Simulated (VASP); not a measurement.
# Li (P6_3/mmc) in VASP: a series of runs

Li is run at these levels: r2SCAN; tasks: single point, relaxation of cell and atoms.

Everything below comes from runs of VASP 6.6.1. Logs are shortened: lines on timing, memory, paths and dates and some standing lists are left out, and cuts for length are marked.

## Step 1: The cell of the first run

The structure is hexagonal, space group P6_3/mmc (No. 194). The conventional cell has a = 3.087 Å, b = 3.087 Å, c = 5.080 Å, α = 90.00°, β = 90.00°, γ = 120.00°. Within 4.1 Å of Li (site symmetry -6m2) lie 12 Li at 3.09 to 3.10 Å.

This isn't the form of Li at room conditions, which is bcc.

## Step 2: Single point, r2SCAN

Input file POSCAR:

```
Li
1.0
    3.0871576270      0.0000000000      0.0000000000
   -1.5435788135      2.6735569304      0.0000000000
    0.0000000000      0.0000000000      5.0804494401
Li
2
Direct
    0.3333333333      0.6666666667      0.2500000000
    0.6666666667      0.3333333333      0.7500000000
```

Input file INCAR.step1:

```
SYSTEM = Li
ALGO = Normal
EDIFF = 1E-4
ENCUT = 520
GGA = PE
ISMEAR = 0
LASPH = .True.
LCHARG = .False.
LREAL = .False.
LWAVE = .True.
NBANDS = 10
NELM = 100
PREC = Accurate
SIGMA = 0.1
```

Input file INCAR.step2:

```
SYSTEM = Li
ALGO = Normal
EDIFF = 1E-7
ENCUT = 520
ISIF = 2
ISMEAR = 0
ISTART = 1
LASPH = .True.
LCHARG = .True.
LELF = .True.
LMIXTAU = .True.
LREAL = .False.
LVHAR = .True.
LWAVE = .False.
METAGGA = R2SCAN
NBANDS = 10
NELM = 100
PREC = Accurate
SIGMA = 0.1
```

Input file KPOINTS:

```
k-points
0
Gamma
  18 18 8
  0 0 0
```

Potentials or basis: VASP PAW PBE potentials, release 64 (Li_sv).

Run with:

```
> cat potpaw_PBE.64/Li_sv/POTCAR > POTCAR
> cp INCAR.step1 INCAR
> mpirun -np 1 vasp_std > vasp.out
> cp INCAR.step2 INCAR
> mpirun -np 1 vasp_std > vasp.out
```

OUTCAR:

```text
SYSTEM = Li
   EDIFF = 1E-7
   ENCUT = 520
   ISIF = 2
   ISMEAR = 0
   ISTART = 1
   LASPH = .True.
   LREAL = .False.
   METAGGA = R2SCAN
   NELM = 100
   PREC = Accurate

 ion  position               nearest neighbor table
   1  0.333  0.667  0.250-
   2  0.667  0.333  0.750-

  LATTYP: Found a hexagonal cell.
 ALAT       =     3.0871576270
 C/A-ratio  =     1.6456721859

  Lattice vectors:

 A1 = (   3.0871576270,   0.0000000000,   0.0000000000)
 A2 = (  -1.5435788135,   2.6735569304,   0.0000000000)
 A3 = (   0.0000000000,   0.0000000000,   5.0804494401)

Analysis of symmetry for initial positions (statically):
=====================================================================
 Subroutine PRICEL returns:
 Original cell was already a primitive cell.

 Routine SETGRP: Setting up the symmetry group for a
 hexagonal supercell.

 Subroutine GETGRP returns: Found 24 space group operations
 (whereof 12 operations were pure point group operations)
 out of a pool of 24 trial point group operations.

The static configuration has the point symmetry D_3d.
 The point group associated with its full space group is D_6h.

Analysis of symmetry for dynamics (positions and initial velocities):
=====================================================================
 Subroutine PRICEL returns:
 Original cell was already a primitive cell.

 Routine SETGRP: Setting up the symmetry group for a
 hexagonal supercell.

 Subroutine GETGRP returns: Found 24 space group operations
 (whereof 12 operations were pure point group operations)
 out of a pool of 24 trial point group operations.

The dynamic configuration has the point symmetry D_3d.
 The point group associated with its full space group is D_6h.

 Subroutine INISYM returns: Found 24 space group operations
 (whereof 12 operations are pure point group operations),
 and found     1 'primitive' translations

----------------------------------------------------------------------------------------

                                     Primitive cell

  volume of cell :      41.9325

  direct lattice vectors                    reciprocal lattice vectors
     3.087157627  0.000000000  0.000000000     0.323922559  0.187016777  0.000000000
    -1.543578813  2.673556930  0.000000000     0.000000000  0.374033554  0.000000000
     0.000000000  0.000000000  5.080449440     0.000000000  0.000000000  0.196832979

  length of vectors
     3.087157627  3.087157627  5.080449440     0.374033554  0.374033554  0.196832979

  position of ions in fractional coordinates (direct lattice)
     0.333333333  0.666666667  0.250000000
     0.666666667  0.333333333  0.750000000

  ion indices of the primitive-cell ions
   primitive index   ion index
                 1           1
                 2           2

----------------------------------------------------------------------------------------

 KPOINTS: k-points

Automatic generation of k-mesh.
 Grid dimensions read from file:
 generate k-points for:   18   18    8

 Generating k-lattice:

  Cartesian coordinates                     Fractional coordinates (reciprocal lattice)
     0.017995698  0.010389821  0.000000000     0.055555556 -0.000000000  0.000000000
     0.000000000  0.020779642  0.000000000     0.000000000  0.055555556  0.000000000
     0.000000000  0.000000000  0.024604122     0.000000000  0.000000000  0.125000000

  Length of vectors
     0.020779642  0.020779642  0.024604122

  Shift w.r.t. Gamma in fractional coordinates (k-lattice)
     0.000000000  0.000000000  0.000000000

 Subroutine IBZKPT returns following result:
 ===========================================

 Found    185 irreducible k-points:

 Following reciprocal coordinates:
            Coordinates               Weight
  0.000000  0.000000  0.000000      1.000000
  0.055556 -0.000000  0.000000      6.000000
  0.111111 -0.000000  0.000000      6.000000
  0.166667 -0.000000  0.000000      6.000000
  0.222222 -0.000000  0.000000      6.000000
  0.277778 -0.000000  0.000000      6.000000
[... 16 lines left out ...]
  0.333333  0.111111  0.000000     12.000000
  0.388889  0.111111  0.000000     12.000000
 [... further k-points ...]
   k-points           NKPTS =    185   k-points in BZ     NKDIM =    185   number of bands    NBANDS=     10
   number of dos      NEDOS =    301   number of ions     NIONS =      2
   total plane-waves  NPLWV =  23040
   dimension x,y,z NGX =    24 NGY =   24 NGZ =   40
   dimension x,y,z NGXF=    48 NGYF=   48 NGZF=   80
   ions per type =               2
   NGX,Y,Z   is equivalent  to a cutoff of  12.92, 12.92, 13.09 a.u.
   NGXF,Y,Z  is equivalent  to a cutoff of  25.85, 25.85, 26.18 a.u.
 SYSTEM =  Li
   PREC   = accura    normal or accurate (medium, high low for compatibility)
   ISTART =      1    job   : 0-new  1-cont  2-samecut
   ICHARG =      0    charge: 1-file 2-atom 10-const
   ISPIN  =      1    spin polarized calculation?
   LNONCOLLINEAR =      F non collinear calculations
   LSORBIT =      F    spin-orbit coupling
   LASPH  =      T    aspherical Exc in radial PAW
   ENCUT  =  520.0 eV  38.22 Ry    6.18 a.u.   5.74  5.74  9.45*2*pi/ulx,y,z
   NELM   =    100;   NELMIN=  2; NELMDL=  0     # of ELM steps
   EDIFF  = 0.1E-06   stopping-criterion for ELM
   LREAL  =      F    real-space projection
   EDIFFG = 0.1E-05   stopping-criterion for IOM
   NSW    =      0    number of steps for IOM
   IBRION =     -1    ionic relax: 0-MD 1-quasi-New 2-CG
   NFREE  =      0    steps in history (QN), initial steepest desc. (CG)
   ISIF   =      2    stress and relaxation
   ISYM   =      2    0-nonsym 1-usesym 2-fastsym
   POTIM  = 0.5000    time-step for ionic-motion
   TEBEG  =    0.0;   TEEND  =   0.0 temperature during run
   PSTRESS=    0.0 pullay stress
   NELECT =       6.0000    total number of electrons
   NUPDOWN=      -1.0000    fix difference up-down
   EMIN   =  10.00;   EMAX   =-10.00  energy-range for DOS
   EFERMI =   0.00;   METHOD = LEGACY
   ISMEAR =     0;   SIGMA  =   0.10  broadening in eV -4-tet -1-fermi 0-gaus
   EFERMI_NEDOS =   21; number of points for ismear=-14 and -15
   IALGO  =     38    algorithm
   IMIX   =      4    mixing-type and parameters
     AMIX     =   0.40;   BMIX     =  1.00
     AMIX_MAG =   1.60;   BMIX_MAG =  1.00
  volume/ion in A,a.u.               =      20.97       141.49
  Fermi-wavevector in a.u.,A,eV,Ry     =   0.856266  1.618107  9.975664  0.733191
  Thomas-Fermi vector in A             =   1.973141
   LORBIT       =      0    0 simple, 1 ext, 2 COOP (PROOUT), +10 PAW based schemes
   METAGGA = R2SCAN    functional components
   LHFCALC =     F    Hartree Fock is set to
   AEXX    =    0.0000 exact exchange contribution
   IVDW    =     0    specifies the selected vdW correction
   LEPSILON=     F    determine dielectric tensor
   LRPA    =     F    only Hartree local field effects (RPA)
 non-spin polarized calculation
 Gauss-broadening in eV      SIGMA  =   0.10
  energy-cutoff  :      520.00
  volume of cell :       41.93
 maximum number of plane-waves:      1170
 NGX is ok and might be reduce to    24

 number of electron       5.9999989 magnetization

 Free energy of the ion-electron system (eV)
  ---------------------------------------------------
  ext. energy  EPLUGINS =         0.00000000
  ---------------------------------------------------
  free energy    TOTEN  =        -4.77028978 eV

  energy without entropy =       -4.76551949  energy(sigma->0) =       -4.76790464

 E-fermi :   0.5482     XC(G=0):  -7.3626

 val. band max:        0.5417850144   @ k =   0.5000  -0.0000   0.1250
 cond. band min:       0.5549963237   @ k =   0.2222   0.1667   0.3750
 fundamental gap:      0.0132113093
 Fermi energy:         0.5482352302

 k-point     1 :       0.0000    0.0000    0.0000
  band No.  band energies     occupation
      1     -47.5932      2.00000
      2     -47.5771      2.00000
      3      -3.2790      2.00000
      4       0.5010      1.49552
      5       3.5247      0.00000
      6      14.1364      0.00000
      7      14.1373      0.00000
      8      15.5405      0.00000
      9      15.5413      0.00000
     10      16.1521      0.00000

 k-point     2 :       0.0556   -0.0000    0.0000
  band No.  band energies     occupation
      1     -47.5928      2.00000
      2     -47.5769      2.00000
      3      -3.2260      2.00000
      4       0.5695      0.76364
      5       3.5468      0.00000
      6      13.4393      0.00000
      7      13.6462      0.00000
      8      15.5202      0.00000
      9      15.9213      0.00000
     10      16.1099      0.00000

 k-point     3 :       0.1111   -0.0000    0.0000
  band No.  band energies     occupation
      1     -47.5915      2.00000
      2     -47.5763      2.00000
      3      -3.0669      2.00000
      4       0.7756      0.00130
      5       3.6120      0.00000
      6      12.0036      0.00000
      7      12.8293      0.00000
      8      15.4536      0.00000
      9      15.8794      0.00000
     10      16.2358      0.00000

 k-point     4 :       0.1667   -0.0000    0.0000
  band No.  band energies     occupation
      1     -47.5895      2.00000
      2     -47.5753      2.00000
      3      -2.8017      2.00000
      4       1.1188      0.00000
      5       3.7099      0.00000
      6      10.4368      0.00000
      7      12.0388      0.00000
      8      15.0926      0.00000
      9      15.1922      0.00000
     10      15.3796      0.00000

 k-point     5 :       0.2222   -0.0000    0.0000
  band No.  band energies     occupation
      1     -47.5870      2.00000
      2     -47.5741      2.00000
      3      -2.4302      2.00000
      4       1.5986      0.00000
      5       3.8091      0.00000
      6       8.9647      0.00000
      7      11.3426      0.00000
      8      13.6550      0.00000
      9      13.7068      0.00000
     10      15.2828      0.00000

 k-point     6 :       0.2778   -0.0000    0.0000
  band No.  band energies     occupation
      1     -47.5842      2.00000
      2     -47.5731      2.00000
      3      -1.9538      2.00000
      4       2.2136      0.00000
      5       3.8256      0.00000
      6       7.7394      0.00000
      7      10.7612      0.00000
      8      12.0090      0.00000
      9      12.3221      0.00000
     10      15.1781      0.00000
[... 183 lines left out ...]
 k-point    21 :       0.2222    0.1111    0.0000
  band No.  band energies     occupation
      1     -47.5833      2.00000
      2     -47.5727      2.00000
      3      -1.7919      2.00000
      4       2.4186      0.00000
      5       3.9291      0.00000
      6       7.5047      0.00000
      7       9.3862      0.00000
      8      12.1160      0.00000
      9      13.0245      0.00000
     10      14.3587      0.00000

 k-point    22 :       0.2778    0.1111    0.0000
  band No.  band energies     occupation
      1     -47.5806      2.00000
      2     -47.5719      2.00000
      3      -1.2110      2.00000
      4       3.1660      0.00000
      5       3.7472      0.00000
      6       6.6526      0.00000
      7       8.7781      0.00000
      8      10.5473      0.00000
      9      12.0766      0.00000
     10      14.0357      0.00000

 k-point    23 :       0.3333    0.1111    0.0000
  band No.  band energies     occupation
      1     -47.5782      2.00000
      2     -47.5714      2.00000
      3      -0.5369      2.00000
      4       3.1573      0.00000
      5       4.0396      0.00000
      6       6.4036      0.00000
      7       8.1902      0.00000
      8       9.0508      0.00000
      9      11.3618      0.00000
     10      13.7988      0.00000

 k-point    24 :       0.3889    0.1111    0.0000
  band No.  band energies     occupation
      1     -47.5765      2.00000
      2     -47.5713      2.00000
      3       0.1910      2.00000
      4       2.3409      0.00000
      5       5.0114      0.00000
      6       6.6132      0.00000
      7       7.6155      0.00000
      8       7.6959      0.00000
      9      10.9247      0.00000
     10      13.6554      0.00000

 [... further k-points ...]

------------------------ aborting loop because EDIFF is reached ----------------------------------------

  FORCE on cell =-STRESS in cart. coord.  units (eV):
  Direction    XX          YY          ZZ          XY          YZ          ZX
  --------------------------------------------------------------------------------------
  -------------------------------------------------------------------------------------
  Total       -0.0023246     -0.0023246     -0.0007636     -0.0000000      0.0000000      0.0000000
  in kB       -0.0888209     -0.0888209     -0.0291746     -0.0000000      0.0000000      0.0000000
  external PRESSURE =      -0.0689388 kB  Pullay stress =       0.0000000 kB

 VOLUME and BASIS-vectors are now :
 -----------------------------------------------------------------------------
  energy-cutoff  :      520.00
  volume of cell :       41.93
      direct lattice vectors                 reciprocal lattice vectors
     3.087157627  0.000000000  0.000000000     0.323922559  0.187016777  0.000000000
    -1.543578813  2.673556930  0.000000000     0.000000000  0.374033554  0.000000000
     0.000000000  0.000000000  5.080449440     0.000000000  0.000000000  0.196832979

 POSITION                                       TOTAL-FORCE (eV/Angst)
 -----------------------------------------------------------------------------------
     -0.00000      1.78237      1.27011        -0.000000     -0.000000      0.000000
      1.54358      0.89119      3.81034         0.000000      0.000000     -0.000000
 -----------------------------------------------------------------------------------
    total drift:                               -0.000000      0.000000      0.000000

  FREE ENERGIE OF THE ION-ELECTRON SYSTEM (eV)
  ---------------------------------------------------
  free  energy   TOTEN  =        -4.7702897841 eV

  energy  without entropy=       -4.7655194911  energy(sigma->0) =       -4.76790464
```

Run time: 9.5 min. Hardware: 1 thread of Oxide Virtual Turin-like, shared host; peak memory 0.17 GiB.

What came out:

| Quantity | Value |
| --- | --- |
| Free energy | -4.7703 eV |
| Band gap on the k mesh | zero (bands 3 and 4 overlap by 4.98 eV) |

Caveat: the cutoff is under 1.25 times the usual one of these potentials, so pressure, stress and relaxed cells hold a basis-set (Pulay) error; the PAW data sets were made with another functional, which shifts forces and pressure a little.

## Step 3: Relaxation of cell and atoms, r2SCAN

This run uses another cell than the first one, of 21.34 Å³/atom.

Input file POSCAR:

```
Li
1.0
    3.1110021516      0.0000000000      0.0000000000
   -1.5555010758      2.6942068945      0.0000000000
    0.0000000000      0.0000000000      5.0930000000
Li
2
Direct
    0.3333333333      0.6666666667      0.2500000000
    0.6666666667      0.3333333333      0.7500000000
```

Input file INCAR.step1:

```
ALGO     = Normal         # electronic algorithm
EDIFF    = 1E-4           # SCF threshold, eV
ENCUT    = 600            # plane-wave cutoff, eV
GGA      = PE             # functional
ISMEAR   = 0              # smearing method
LASPH    = T              # aspherical terms in the spheres
LCHARG   = F              # write CHGCAR
LREAL    = F              # projectors in reciprocal space
LWAVE    = T              # write WAVECAR
NELM     = 60             # most SCF steps
PREC     = Accurate       # precision mode
SIGMA    = 0.1            # smearing width, eV
```

Input file INCAR.step2:

```
ALGO     = Normal         # electronic algorithm
EDIFF    = 1E-6           # SCF threshold, eV
EDIFFG   = -0.005         # ionic threshold
ENCUT    = 600            # plane-wave cutoff, eV
IBRION   = 2              # ionic algorithm
ISIF     = 3              # what is computed and relaxed
ISMEAR   = 0              # smearing method
ISTART   = 1            
LASPH    = T              # aspherical terms in the spheres
LCHARG   = F              # write CHGCAR
LMIXTAU  = T            
LREAL    = F              # projectors in reciprocal space
LWAVE    = F              # write WAVECAR
METAGGA  = R2SCAN         # meta-GGA
NELM     = 60             # most SCF steps
NSW      = 100            # ionic steps
PREC     = Accurate       # precision mode
SIGMA    = 0.1            # smearing width, eV
```

Input file KPOINTS:

```
k-points
0
Gamma
  18 18 8
```

Potentials or basis: VASP PAW PBE potentials, release 64 (Li_sv).

Run with:

```
> cat potpaw_PBE.64/Li_sv/POTCAR > POTCAR
> cp INCAR.step1 INCAR
> mpirun -np 1 vasp_std > vasp.out
> cp INCAR.step2 INCAR
> mpirun -np 1 vasp_std > vasp.out
```

Wall time 49 min (1 thread of Oxide Virtual Turin-like, shared host); peak memory 0.18 GiB.

It converged, with:

```
Free energy                           : -4.7719 eV
Relaxed volume                        : 20.14 Å³/atom
Relaxed cell                          : a = 3.036 Å, b = 3.036 Å, c = 5.047 Å, α = 90.00°, β = 90.00°, γ = 120.00°
Space group after relaxing (to 0.1 Å) : P6_3/mmc (No. 194)
Energy gained by relaxing             : 0.5 meV/atom
Ionic steps                           : 6
Pressure after relaxing               : 0.0 GPa
Band gap on the k mesh                : zero (bands 3 and 4 overlap by 5.12 eV)
```

Step by step:
| step | energy change (eV) | largest force (eV/Å) | pressure (GPa) | volume (Å³) |
| --- | --- | --- | --- | --- |
| 1 | 0.0000 | 0.0000 | -0.37 | 42.69 |
| 2 | -0.0006 | 0.0000 | -0.36 | 42.38 |
| 3 | -0.0015 | 0.0000 | -0.27 | 41.48 |
| 4 | 0.0000 | 0.0000 | 0.22 | 39.71 |
| 5 | -0.0011 | 0.0000 | -0.08 | 40.48 |
| 6 | -0.0010 | 0.0000 | -0.03 | 40.29 |

Final structure:
```
Li
1.0
     3.03584    0.00000    0.00000
    -1.51792    2.62911    0.00000
     0.00000    0.00000    5.04727
Li
2
Direct
  0.33333 0.66667 0.25000
  0.66667 0.33333 0.75000
```

Levels at points of the mesh, in eV from the Fermi level:
```csv
k point,band 1,band 2,band 3,band 4,band 5,band 6
"(0.00, 0.00, 0.00)",-48.05,-48.03,-3.88,-0.12,3.02,14.10
"(0.50, 0.00, 0.00)",-48.03,-48.03,-0.05,1.18,5.10,6.22
"(0.00, 0.00, 0.50)",-48.04,-48.04,-2.70,-2.70,8.39,8.39
"(0.50, 0.00, 0.50)",-48.03,-48.03,0.77,0.77,3.82,3.82
```

Caveat: the cutoff is under 1.25 times the usual one of these potentials, so pressure, stress and relaxed cells hold a basis-set (Pulay) error; the PAW data sets were made with another functional, which shifts forces and pressure a little.

The gap in the log of VASP goes by the Fermi energy; the results here count the filled bands.